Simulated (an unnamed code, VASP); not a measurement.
## Si in VASP and in the unnamed code

Contents of INCAR:

```
ALGO = Normal
EDIFF = 1E-6
ENCUT = 520
GGA = CA
ISIF = 2
ISMEAR = 0
LASPH = True
LCHARG = False
LREAL = False
LWAVE = False
NBANDS = 16
NELM = 80
PREC = Accurate
SIGMA = 0.03
```

Contents of KPOINTS:

```
k-points
0
Gamma
  12 12 6
```

The input POSCAR:

```
Si
1.0
    3.7054125847      0.0000000000      0.0000000000
   -1.8527062924      3.2089814298      0.0000000000
    0.0000000000      0.0000000000      6.6197195825
Si
4
Direct
    0.3333333333      0.6666666667      0.0534951140
    0.6666666667      0.3333333333      0.5534951140
    0.3333333333      0.6666666667      0.4465048860
    0.6666666667      0.3333333333      0.9465048860
```

Input for the unnamed code:

```yaml
crystal:
  lattice:
    - [3.7054125847, 0.0, 0.0]
    - [-1.8527062924, 3.2089814298, 0.0]
    - [0.0, 0.0, 6.6197195825]
  atoms:
    - { symbol: Si, position: [0.3333333333, 0.6666666667, 0.053495114] }
    - { symbol: Si, position: [0.6666666667, 0.3333333333, 0.553495114] }
    - { symbol: Si, position: [0.3333333333, 0.6666666667, 0.446504886] }
    - { symbol: Si, position: [0.6666666667, 0.3333333333, 0.946504886] }
basis:
  ecutwfc: 420
kpoints:
  mp_grid: { grid: [12, 12, 6] }
hamiltonian:
  xc: lda
  pseudopotentials: { kind: paw, paw: { folder: soft_1 } }
scf:
  occupations: { method: gaussian, width: 0.03 }
output:
  forces: true
  stress: true
  eigenvalues: true
```

Alike in both runs: task single point; functional LDA; k mesh 12 × 12 × 6; occupations gaussian, width 0.03 eV; no spin polarisation.

|  | VASP | unnamed code |
| --- | --- | --- |
| version | VASP 6.6.1 | unnamed code |
| potentials or method | VASP PAW LDA potentials, release 64 (Si), cutoff 520 eV | scalar-relativistic, plane waves, PAW |
| valence electrons in the cell | 16 | 16 |

VASP gave:

```
gap on the k mesh at the Fermi level (eV)                     : 0.31
least direct gap on the mesh (eV)                             : 0.59
pressure (GPa)                                                : 3.1
traceless stress, the component that is largest in VASP (GPa) : -13.75
rms of the force components (eV/Å)                            : 1.015
```

Estimate the unnamed code's values.

gap on the k mesh at the Fermi level (eV): 0.31; least direct gap on the mesh (eV): 0.58; pressure (GPa): 3.0; traceless stress, the component that is largest in VASP (GPa): -13.70; rms of the force components (eV/Å): 1.015.

LDA's correlation is that of Perdew and Zunger in VASP and of Perdew and Wang (1992) in the unnamed code. Atom by atom the forces differ by 0.001 eV/Å (rms over components).

How long it took:

- unnamed code: 4 s of wall time on 2 threads of an Arm Neoverse N1, started by `dft run input.yaml --threads 2 --pin off --max-ram 4096MiB --backend cpu --events-out ev --progress --plain --runs-dir out`.

Each time is that of a single run on a shared host, so it is rough. A time includes anything else that the run computed. The unnamed code was a development build.
